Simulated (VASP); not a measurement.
Input of a VASP 6.6.1 run:

INCAR

```
SYSTEM = TiCo
ALGO = Fast
EDIFF = 1E-6
ENCUT = 520
GGA = PE
ISIF = 2
ISMEAR = 0
LASPH = .TRUE.
LCHARG = .FALSE.
LREAL = .FALSE.
LWAVE = .FALSE.
NBANDS = 18
NELM = 60
PREC = Accurate
SIGMA = 0.1
```

The input KPOINTS:

```
k-points
0
G
  18 18 18
  0 0 0
```

The input POSCAR:

```
TiCo
1.0
    2.9718605902      0.0000000000      0.0000000000
    0.0000000000      2.9718605902      0.0000000000
    0.0000000000      0.0000000000      2.9718605902
Ti Co
1 1
Direct
    0.5000000000      0.5000000000      0.5000000000
    0.0000000000      0.0000000000      0.0000000000
```

Potentials or basis: VASP PAW PBE potentials, release 64 (Ti_sv, Co).

Command:

```console
$ cat potpaw_PBE.64/Ti_sv/POTCAR potpaw_PBE.64/Co/POTCAR > POTCAR
$ mpirun -np 1 vasp_std > vasp.out
```

(1) Estimate the band gap on the k mesh.

(2) Predict the pressure.

Results:

(1) zero (an odd number of electrons rules out a gap without spin polarisation).

(2) -0.6 GPa.

Caveat: the run has no spin polarisation.

The PBE single point behind this (2 atoms in its input) took 94 s of wall time on one MPI rank of AMD EPYC 9R45 (Zen 5). The host was shared, so the time is rough.
